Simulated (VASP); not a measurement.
## FeO: single point with r2SCAN+U

Crystal: FeO.

```xyz
2
Lattice="0.0000 2.1554 2.1554 2.1554 0.0000 2.1554 2.1554 2.1554 0.0000" Properties=species:S:1:pos:R:3 pbc="T T T"
Fe    0.0000    0.0000    0.0000
O     2.1554    2.1554    2.1554
```

```yaml
Program: VASP 6.6.1
Task: single point
Functional: r2SCAN
Potentials_or_basis: VASP PAW PBE potentials, release 64 (Fe, O)
Cutoff: 660 eV
k_mesh: 8 × 8 × 8
Occupations: gaussian, width 0.05 eV
Spin: collinear spin, ferromagnetic start
Starting_moments: "[3.86, 0.28] μB"
Hubbard_terms: Fe d U = 1.0 eV
Dipole_correction: no
Further_INCAR_settings: ALGO = Normal; EDIFF = 1e-06; NBANDS = 18
```

```
Pressure                                              : -6.2 GPa
Band gap on the k mesh                                : zero (filled and empty bands overlap)
Net moment                                            : 4.00 μB per cell
Site moments                                          : Fe +3.73; O +0.26 μB
Valence electrons inside the program's atomic spheres : Fe 6.70; O 5.04
```

Levels at points of the mesh, in eV from the Fermi level:
Spin up:
| k point | band 5 | band 6 | band 7 | band 8 | band 9 | band 10 | band 11 | band 12 | band 13 | band 14 |
| --- | --- | --- | --- | --- | --- | --- | --- | --- | --- | --- |
| (0.00, 0.00, 0.00) | -5.52 | -5.52 | -4.60 | -4.60 | -4.60 | -0.17 | 15.53 | 16.64 | 16.64 | 16.64 |
| (0.50, 0.00, 0.00) | -4.81 | -4.81 | -4.05 | -1.65 | -1.65 | 3.96 | 8.44 | 12.59 | 12.59 | 19.29 |
| (0.50, 0.50, 0.00) | -5.77 | -5.17 | -4.65 | -4.56 | -4.56 | 5.11 | 8.83 | 10.22 | 14.96 | 14.96 |
Spin down:
```tsv
k point	band 2	band 3	band 4	band 5	band 6	band 7	band 8	band 9
(0.00, 0.00, 0.00)	-3.99	-3.99	-3.99	-0.78	-0.78	-0.78	0.77	0.77
(0.50, 0.00, 0.00)	-8.78	-5.74	-5.74	0.41	0.41	0.57	3.30	3.30
(0.50, 0.50, 0.00)	-7.71	-5.21	-5.21	-2.21	0.75	0.75	1.36	1.74
```

Eigenvalues of the final occupation matrices:
```csv
site,spin,trace,eigenvalues
site 1 d,1,4.88,0.96 0.96 0.96 1.00 1.00
site 1 d,2,1.20,0.12 0.12 0.32 0.32 0.32
```

It took 2.4 min on 1 thread of Intel Xeon 8481C (shared host), peak memory 0.2 GiB.

Caveat: the cell stands under tension; the PAW data sets were made with another functional, which shifts forces and pressure a little; a cell with one magnetic atom can't hold antiferromagnetic order, which such compounds often take. The state reached can hang on the start; a lower one may exist.
